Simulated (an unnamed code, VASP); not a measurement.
## LiMgCl2: VASP beside the unnamed code

INCAR

```
PREC     = Accurate       # precision mode
ENCUT    = 600            # plane-wave cutoff, eV
EDIFF    = 1E-7           # SCF threshold, eV
ISMEAR   = 0              # smearing method
SIGMA    = 0.2            # smearing width, eV
LREAL    = False          # projectors in reciprocal space
LASPH    = True           # aspherical terms in the spheres
NELM     = 100            # most SCF steps
ALGO     = Normal         # electronic algorithm
ISIF     = 3              # what is computed and relaxed
LWAVE    = False          # write WAVECAR
LCHARG   = False          # write CHGCAR
GGA      = PE             # functional
IBRION   = 2              # ionic algorithm
NSW      = 80             # ionic steps
EDIFFG   = -0.025         # ionic threshold
```

KPOINTS

```
regular mesh
0
Gamma
  6 4 2
```

POSCAR

```
LiMgCl2
1.0
   -0.0687217029     -0.0044207997      4.1623161390
    4.7473697432     -0.0939000484     -0.0812904149
   -0.1878000969      9.5267215497     -0.0104586653
Li Mg Cl
2 2 4
Direct
    0.5086792377      0.4907720976      0.2402714182
    0.5028061885      0.4948276851      0.7520137000
   -0.0238756969     -0.0091442650      0.0000533642
   -0.0005633057     -0.0058543624      0.5004743962
    0.2663819922      0.0057340122      0.2469320477
    0.2686270621      0.0140402783      0.7479384485
    0.7453586388      0.4984714514      0.0050521253
    0.7325858833      0.5111531028      0.5072644998
```

Input for the unnamed code:

```yaml
crystal:
  lattice:
    - [-0.0687217029, -0.0044207997, 4.162316139]
    - [4.7473697432, -0.0939000484, -0.0812904149]
    - [-0.1878000969, 9.5267215497, -0.0104586653]
  atoms:
    - { symbol: Li, position: [0.5086792377, 0.4907720976, 0.2402714182] }
    - { symbol: Li, position: [0.5028061885, 0.4948276851, 0.7520137] }
    - { symbol: Mg, position: [-0.0238756969, -0.009144265, 5.33642e-05] }
    - { symbol: Mg, position: [-0.0005633057, -0.0058543624, 0.5004743962] }
    - { symbol: Cl, position: [0.2663819922, 0.0057340122, 0.2469320477] }
    - { symbol: Cl, position: [0.2686270621, 0.0140402783, 0.7479384485] }
    - { symbol: Cl, position: [0.7453586388, 0.4984714514, 0.0050521253] }
    - { symbol: Cl, position: [0.7325858833, 0.5111531028, 0.5072644998] }
basis:
  ecutwfc: 420
kpoints:
  mp_grid: { grid: [6, 4, 2] }
hamiltonian:
  xc: pbe
scf:
  occupations: { method: gaussian, width: 0.2 }
  lower_state_search: "off"
output:
  forces: true
  stress: true
  eigenvalues: true
relax:
  adjacent_minimum: "off"
  f_tol: 0.025
  max_steps: 60
  cell: { stress_tol: 0.25 }
```

Change from the starting cell: cell x2, atoms moved at random (sigma 0.05 Å) and cell strained at random (1.5 %), then relaxed without symmetry.

Alike in both runs: task relaxation of cell and atoms; functional PBE; k mesh 6 × 4 × 2; occupations gaussian, width 0.2 eV; no spin polarisation.

|  | VASP | unnamed code |
| --- | --- | --- |
| version | VASP 6.6.1 | unnamed code |
| potentials or method | VASP PAW PBE potentials, release 64 (Li_sv, Mg, Cl), cutoff 600 eV | scalar-relativistic, plane waves, PAW |
| valence electrons in the cell | 38 | 54 |

|  | VASP | unnamed code | unnamed code less VASP |
| --- | --- | --- | --- |
| gap on the k mesh at the Fermi level, each at its own relaxed structure (eV) | none | none | - |
| relaxed volume (Å³/atom) | 24.17 | 24.27 | +0.099 |
| relaxed cell length with the largest relative difference (Å) | 4.864 | 4.833 | -0.0314 |

A gap of «none» marks a metal or a gap that the smearing closes. VASP's potentials hold 38 valence electrons a cell and the unnamed code's 54, so a difference there can come from the potentials and not from the codes.

Noted on VASP's run: the cutoff is short for stress, so the pressure is rough.

Time and hardware:

- unnamed code: 67 s of wall time on 1 thread of an Arm Neoverse V2, started by `dft run input.yaml --threads 1 --pin off --max-ram 2560MiB --backend cpu --events-out ev --progress --plain --runs-dir out`.

Each time is that of a single run on a shared host, so it is rough. The unnamed code's time covers its whole relaxation, of 5 steps. The unnamed code was a development build. These times show the scale of the cost.
